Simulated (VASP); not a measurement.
# TiW2 (P-3m1) in VASP: relaxation of cell and atoms with PBE

Aim: the relaxation of cell and atoms of TiW2 with PBE.

Program: VASP 6.6.1. These are calculated values, not measurements. Logs are shortened: lines on timing, memory, paths and dates and some standing lists are left out, and cuts for length are marked.

## Step 1: The cell of the first run

Symmetry: P-3m1, No. 164, trigonal system. The conventional cell has a = 2.846 Å, b = 2.846 Å, c = 6.972 Å, α = 90.00°, β = 90.00°, γ = 120.00°. Within 3.8 Å of Ti (site symmetry -3m) lie 6 W at 2.85 Å and 6 Ti at 2.85 Å. W (site symmetry 3m) has 3 Ti at 2.85 Å and 9 W at 2.85 Å within 3.8 Å.

## Step 2: Relaxation of cell and atoms, PBE

INCAR

```
PREC = Accurate ; ENCUT = 600
EDIFF = 1E-6 ; ISMEAR = 0
SIGMA = 0.1 ; LREAL = False
LASPH = True ; NELM = 80
ALGO = Fast ; ISIF = 3
LWAVE = False ; LCHARG = False
GGA = PE ; IBRION = 2
NSW = 100 ; EDIFFG = -0.01
```

KPOINTS

```
regular mesh
0
Gamma
  18 18 8
```

POSCAR

```
TiW2
1.0
    2.8464232200      0.0000000000      0.0000000000
   -1.4232116100      2.4650748200      0.0000000000
    0.0000000000      0.0000000000      6.9722844900
Ti W
1 2
Direct
    0.0000000000      0.0000000000      0.5000000000
    0.3333333300      0.6666666700      0.1666666700
    0.6666666700      0.3333333300      0.8333333300
```

Potentials or basis: VASP PAW PBE potentials, release 64 (Ti_sv, W_sv).

Run with:

```sh
cat potpaw_PBE.64/Ti_sv/POTCAR potpaw_PBE.64/W_sv/POTCAR > POTCAR
mpirun -np 1 vasp_std > vasp.out
```

OUTCAR:

```text
PREC = Accurate
   ENCUT = 600
   EDIFF = 1E-6
   ISMEAR = 0
   LREAL = False
   LASPH = True
   NELM = 80
   ISIF = 3
   GGA = PE
   IBRION = 2
   NSW = 100
   EDIFFG = -0.01

 ion  position               nearest neighbor table
   1  0.000  0.000  0.500-   2 2.85   3 2.85   3 2.85   2 2.85   3 2.85   2 2.85
   2  0.333  0.667  0.167-   1 2.85   1 2.85   1 2.85   3 2.85   3 2.85   3 2.85
   3  0.667  0.333  0.833-   1 2.85   1 2.85   1 2.85   2 2.85   2 2.85   2 2.85

  LATTYP: Found a hexagonal cell.
 ALAT       =     2.8464232200
 C/A-ratio  =     2.4494897459

  Lattice vectors:

 A1 = (   2.8464232200,   0.0000000000,   0.0000000000)
 A2 = (  -1.4232116100,   2.4650748200,   0.0000000000)
 A3 = (   0.0000000000,   0.0000000000,   6.9722844900)

Analysis of symmetry for initial positions (statically):
=====================================================================
 Subroutine PRICEL returns:
 Original cell was already a primitive cell.

 Routine SETGRP: Setting up the symmetry group for a
 hexagonal supercell.

 Subroutine GETGRP returns: Found 12 space group operations
 (whereof 12 operations were pure point group operations)
 out of a pool of 24 trial point group operations.

The static configuration has the point symmetry D_3d.

Analysis of symmetry for dynamics (positions and initial velocities):
=====================================================================
 Subroutine PRICEL returns:
 Original cell was already a primitive cell.

 Routine SETGRP: Setting up the symmetry group for a
 hexagonal supercell.

 Subroutine GETGRP returns: Found 12 space group operations
 (whereof 12 operations were pure point group operations)
 out of a pool of 24 trial point group operations.

The dynamic configuration has the point symmetry D_3d.

 Subroutine INISYM returns: Found 12 space group operations
 (whereof 12 operations are pure point group operations),
 and found     1 'primitive' translations

----------------------------------------------------------------------------------------

                                     Primitive cell

  volume of cell :      48.9221

  direct lattice vectors                    reciprocal lattice vectors
     2.846423220  0.000000000  0.000000000     0.351318101  0.202833600  0.000000000
    -1.423211610  2.465074820  0.000000000     0.000000000  0.405667200  0.000000000
     0.000000000  0.000000000  6.972284490     0.000000000  0.000000000  0.143425014

  length of vectors
     2.846423220  2.846423221  6.972284490     0.405667200  0.405667200  0.143425014

  position of ions in fractional coordinates (direct lattice)
     0.000000000  0.000000000  0.500000000
     0.333333330  0.666666670  0.166666670
     0.666666670  0.333333330  0.833333330

  ion indices of the primitive-cell ions
   primitive index   ion index
                 1           1
                 2           2
                 3           3

----------------------------------------------------------------------------------------

 KPOINTS: regular mesh

Automatic generation of k-mesh.
 Grid dimensions read from file:
 generate k-points for:   18   18    8

 Generating k-lattice:

  Cartesian coordinates                     Fractional coordinates (reciprocal lattice)
     0.019517672  0.011268533  0.000000000     0.055555556  0.000000000  0.000000000
     0.000000000  0.022537067  0.000000000     0.000000000  0.055555556  0.000000000
     0.000000000  0.000000000  0.017928127     0.000000000  0.000000000  0.125000000

  Length of vectors
     0.022537067  0.022537067  0.017928127

  Shift w.r.t. Gamma in fractional coordinates (k-lattice)
     0.000000000  0.000000000  0.000000000

 Subroutine IBZKPT returns following result:
 ===========================================

 Found    266 irreducible k-points:

 Following reciprocal coordinates:
            Coordinates               Weight
  0.000000  0.000000  0.000000      1.000000
  0.055556  0.000000  0.000000      6.000000
  0.111111  0.000000  0.000000      6.000000
  0.166667  0.000000  0.000000      6.000000
  0.222222  0.000000  0.000000      6.000000
  0.277778  0.000000  0.000000      6.000000
[... 16 lines left out ...]
  0.333333  0.111111  0.000000     12.000000
  0.388889  0.111111  0.000000     12.000000
 [... further k-points ...]
   k-points           NKPTS =    266   k-points in BZ     NKDIM =    266   number of bands    NBANDS=     24
   number of dos      NEDOS =    301   number of ions     NIONS =      3
   total plane-waves  NPLWV =  32256
   dimension x,y,z NGX =    24 NGY =   24 NGZ =   56
   dimension x,y,z NGXF=    48 NGYF=   48 NGZF=  112
   ions per type =               1   2
   NGX,Y,Z   is equivalent  to a cutoff of  14.02, 14.02, 13.35 a.u.
   NGXF,Y,Z  is equivalent  to a cutoff of  28.03, 28.03, 26.71 a.u.
 SYSTEM =  unknown system
   PREC   = accura    normal or accurate (medium, high low for compatibility)
   ISTART =      0    job   : 0-new  1-cont  2-samecut
   ICHARG =      2    charge: 1-file 2-atom 10-const
   ISPIN  =      1    spin polarized calculation?
   LNONCOLLINEAR =      F non collinear calculations
   LSORBIT =      F    spin-orbit coupling
   LASPH  =      T    aspherical Exc in radial PAW
   ENCUT  =  600.0 eV  44.10 Ry    6.64 a.u.   5.69  5.69 13.93*2*pi/ulx,y,z
   NELM   =     80;   NELMIN=  2; NELMDL= -5     # of ELM steps
   EDIFF  = 0.1E-05   stopping-criterion for ELM
   LREAL  =      F    real-space projection
   EDIFFG = -.1E-01   stopping-criterion for IOM
   NSW    =    100    number of steps for IOM
   IBRION =      2    ionic relax: 0-MD 1-quasi-New 2-CG
   NFREE  =      1    steps in history (QN), initial steepest desc. (CG)
   ISIF   =      3    stress and relaxation
   ISYM   =      2    0-nonsym 1-usesym 2-fastsym
   POTIM  = 0.5000    time-step for ionic-motion
   TEBEG  =    0.0;   TEEND  =   0.0 temperature during run
   PSTRESS=    0.0 pullay stress
   NELECT =      40.0000    total number of electrons
   NUPDOWN=      -1.0000    fix difference up-down
   EMIN   =  10.00;   EMAX   =-10.00  energy-range for DOS
   EFERMI =   0.00;   METHOD = LEGACY
   ISMEAR =     0;   SIGMA  =   0.10  broadening in eV -4-tet -1-fermi 0-gaus
   EFERMI_NEDOS =   21; number of points for ismear=-14 and -15
   IALGO  =     68    algorithm
   IMIX   =      4    mixing-type and parameters
     AMIX     =   0.40;   BMIX     =  1.00
     AMIX_MAG =   1.60;   BMIX_MAG =  1.00
  volume/ion in A,a.u.               =      16.31       110.05
  Fermi-wavevector in a.u.,A,eV,Ry     =   1.530829  2.892847 31.884390  2.343437
  Thomas-Fermi vector in A             =   2.638258
   LORBIT       =      0    0 simple, 1 ext, 2 COOP (PROOUT), +10 PAW based schemes
   GGA     = PE    functional components
   LHFCALC =     F    Hartree Fock is set to
   AEXX    =    0.0000 exact exchange contribution
   IVDW    =     0    specifies the selected vdW correction
   LEPSILON=     F    determine dielectric tensor
   LRPA    =     F    only Hartree local field effects (RPA)
 conjugate gradient relaxation of ions
 non-spin polarized calculation
 RMM-DIIS sequential band-by-band and
 Gauss-broadening in eV      SIGMA  =   0.10
  energy-cutoff  :      600.00
  volume of cell :       48.92
 maximum number of plane-waves:      1658
 NGX is ok and might be reduce to    24

--------------------------------------- Ionic step        1  -------------------------------------------

 number of electron      40.0000004 magnetization

 Free energy of the ion-electron system (eV)
  ---------------------------------------------------
  ext. energy  EPLUGINS =         0.00000000
  ---------------------------------------------------
  free energy    TOTEN  =       -32.71298427 eV

  energy without entropy =      -32.69290749  energy(sigma->0) =      -32.70294588

 E-fermi :  10.0200     XC(G=0): -12.9252

 val. band max:       10.0188222462   @ k =   0.1667   0.1667   0.0000
 cond. band min:      10.0214303860   @ k =   0.1111   0.0000   0.0000
 fundamental gap:      0.0026081398
 Fermi energy:        10.0199790281

 k-point     1 :       0.0000    0.0000    0.0000
  band No.  band energies     occupation
      1     -63.6557      2.00000
      2     -63.6009      2.00000
      3     -46.5708      2.00000
      4     -28.1923      2.00000
      5     -27.6274      2.00000
      6     -27.4171      2.00000
[... 637 lines left out ...]
     23      11.7112      0.00000
     24      13.6216      0.00000

 [... further k-points ...]

------------------------ aborting loop because EDIFF is reached ----------------------------------------

  FORCE on cell =-STRESS in cart. coord.  units (eV):
  Direction    XX          YY          ZZ          XY          YZ          ZX
  --------------------------------------------------------------------------------------
  -------------------------------------------------------------------------------------
  Total        1.4264522      1.4264522      0.8423690      0.0000000      0.0000000      0.0000000
  in kB       46.7157282     46.7157283     27.5872428      0.0000000      0.0000000      0.0000000
  external PRESSURE =      40.3395664 kB  Pullay stress =       0.0000000 kB
[... 92 lines left out ...]
  FREE ENERGIE OF THE ION-ELECTRON SYSTEM (eV)
  ---------------------------------------------------
  free  energy   TOTEN  =       -32.7256832822 eV

  energy  without entropy=      -32.7049411307  energy(sigma->0) =      -32.71531221

[... ionic steps 4 to 29 ...]

--------------------------------------- Ionic step       30  -------------------------------------------

 number of electron      40.0000002 magnetization

------------------------ aborting loop because EDIFF is reached ----------------------------------------

  FORCE on cell =-STRESS in cart. coord.  units (eV):
  Direction    XX          YY          ZZ          XY          YZ          ZX
  --------------------------------------------------------------------------------------
  -------------------------------------------------------------------------------------
  Total        0.0449922      0.0449922      0.0720347      0.0000000      0.0000000      0.0000000
  in kB        1.4465617      1.4465617      2.3160162      0.0000000      0.0000000      0.0000000
  external PRESSURE =       1.7363799 kB  Pullay stress =       0.0000000 kB
[... 59 lines left out ...]
  energy  without entropy=      -32.7988036523  energy(sigma->0) =      -32.80714067

--------------------------------------- Ionic step       32  -------------------------------------------

 number of electron      40.0000002 magnetization

 Free energy of the ion-electron system (eV)
  ---------------------------------------------------
  ext. energy  EPLUGINS =         0.00000000
  ---------------------------------------------------
  free energy    TOTEN  =       -32.81550402 eV

  energy without entropy =      -32.79882322  energy(sigma->0) =      -32.80716362

 E-fermi :   9.6445     XC(G=0): -12.7903

 val. band max:        9.6438108430   @ k =  -0.0556   0.2778   0.2500
 cond. band min:       9.6490425209   @ k =   0.2222   0.0000   0.0000
 fundamental gap:      0.0052316779
 Fermi energy:         9.6444754802

 k-point     1 :       0.0000    0.0000    0.0000
  band No.  band energies     occupation
      1     -63.8254      2.00000
      2     -63.7095      2.00000
      3     -46.7740      2.00000
      4     -28.4300      2.00000
      5     -27.8357      2.00000
      6     -27.8357      2.00000
[... 637 lines left out ...]
     23      11.5330      0.00000
     24      13.1959      0.00000

 [... further k-points ...]

------------------------ aborting loop because EDIFF is reached ----------------------------------------

  FORCE on cell =-STRESS in cart. coord.  units (eV):
  Direction    XX          YY          ZZ          XY          YZ          ZX
  --------------------------------------------------------------------------------------
  -------------------------------------------------------------------------------------
  Total       -0.0009568     -0.0009568     -0.0005320      0.0000000      0.0000000     -0.0000000
  in kB       -0.0307393     -0.0307393     -0.0170903      0.0000000      0.0000000     -0.0000000
  external PRESSURE =      -0.0261896 kB  Pullay stress =       0.0000000 kB
[... 18 lines left out ...]
  FREE ENERGIE OF THE ION-ELECTRON SYSTEM (eV)
  ---------------------------------------------------
  free  energy   TOTEN  =       -32.8155040165 eV

  energy  without entropy=      -32.7988232210  energy(sigma->0) =      -32.80716362

 reached required accuracy - stopping structural energy minimisation
```

It took 1.7 h on 1 thread of Intel Xeon 6975P-C (Granite Rapids), shared host; peak memory 0.55 GiB.

What came out:

```
Free energy                           : -32.8155 eV
Relaxed volume                        : 16.62 Å³/atom
Relaxed cell                          : a = 2.996 Å, b = 2.996 Å, c = 6.414 Å, α = 90.00°, β = 90.00°, γ = 120.00°
Space group after relaxing (to 0.1 Å) : P-3m1 (No. 164)
Energy gained by relaxing             : 34.2 meV/atom
Ionic steps                           : 32
Pressure after relaxing               : 0.0 GPa
Largest force after relaxing          : 0.003 eV/Å
Band gap on the k mesh                : zero (bands 20 and 21 overlap by 0.89 eV)
```

Forces in eV/Å, atoms in the order of the input:
```
Ti   0.000  0.000  0.000
W    0.000  0.000  0.003
W    0.000  0.000 -0.003
```

The path:
| step | energy change (eV) | largest force (eV/Å) | pressure (GPa) | volume (Å³) |
| --- | --- | --- | --- | --- |
| 1 | 0.0000 | 0.2520 | 4.03 | 48.92 |
| 2 | 0.0466 | 0.1711 | -8.74 | 51.89 |
| 3 | -0.0127 | 0.1013 | -0.36 | 49.84 |
| 4 | -0.0127 | 0.1019 | -0.25 | 49.82 |
| 5 | -0.0149 | 0.0016 | -0.08 | 49.75 |
| 6 | -0.0158 | 0.1553 | 0.22 | 49.63 |
| 7 | -0.0173 | 0.1788 | 0.03 | 49.65 |
| 8 | -0.0219 | 0.2700 | -0.53 | 49.72 |
| 9 | -0.0376 | 0.5574 | -1.52 | 49.80 |
| 10 | -0.0316 | 1.0140 | -1.29 | 49.82 |
| 11 | -0.0472 | 0.7391 | -1.81 | 49.83 |
| 12 | -0.0518 | 0.9612 | -1.83 | 49.84 |
| 13 | -0.0520 | 0.8939 | -1.90 | 49.84 |
| 14 | -0.0522 | 0.9112 | -1.88 | 49.84 |
| 15 | -0.0525 | 0.9161 | -1.87 | 49.84 |
| 16 | -0.0533 | 0.9291 | -1.84 | 49.83 |
| 17 | -0.0542 | 0.9478 | -1.74 | 49.83 |
| 18 | -0.0551 | 0.9397 | -1.71 | 49.82 |
| 19 | -0.0579 | 0.9149 | -1.49 | 49.78 |
| 20 | -0.0632 | 0.8630 | -1.12 | 49.71 |
| 21 | -0.0724 | 0.7546 | -0.27 | 49.57 |
| 22 | -0.0846 | 0.5093 | 1.43 | 49.28 |
| 23 | -0.0819 | 0.0517 | 5.19 | 48.70 |
| 24 | -0.0880 | 0.2926 | 2.85 | 49.04 |
| 25 | -0.0939 | 0.2234 | 2.15 | 49.24 |
| 26 | -0.1018 | 0.0601 | 0.42 | 49.74 |
| 27 | -0.1023 | 0.0051 | -0.16 | 49.91 |
| 28 | -0.1023 | 0.0091 | -0.10 | 49.90 |
| 29 | -0.1024 | 0.0038 | -0.04 | 49.88 |
| 30 | -0.1025 | 0.0133 | 0.17 | 49.83 |
| 31 | -0.1025 | 0.0122 | 0.17 | 49.84 |
| 32 | -0.1025 | 0.0033 | 0.00 | 49.87 |

Final structure:
```
CELL_PARAMETERS angstrom
2.99631 0.00000 0.00000
-1.49815 2.59488 0.00000
0.00000 0.00000 6.41410
ATOMIC_POSITIONS crystal
Ti 0.00000 0.00000 0.50000
W 0.33333 0.66667 0.15965
W 0.66667 0.33333 0.84035
```

Caveat: spin-orbit coupling is left out, which moves the levels of the heavy elements.
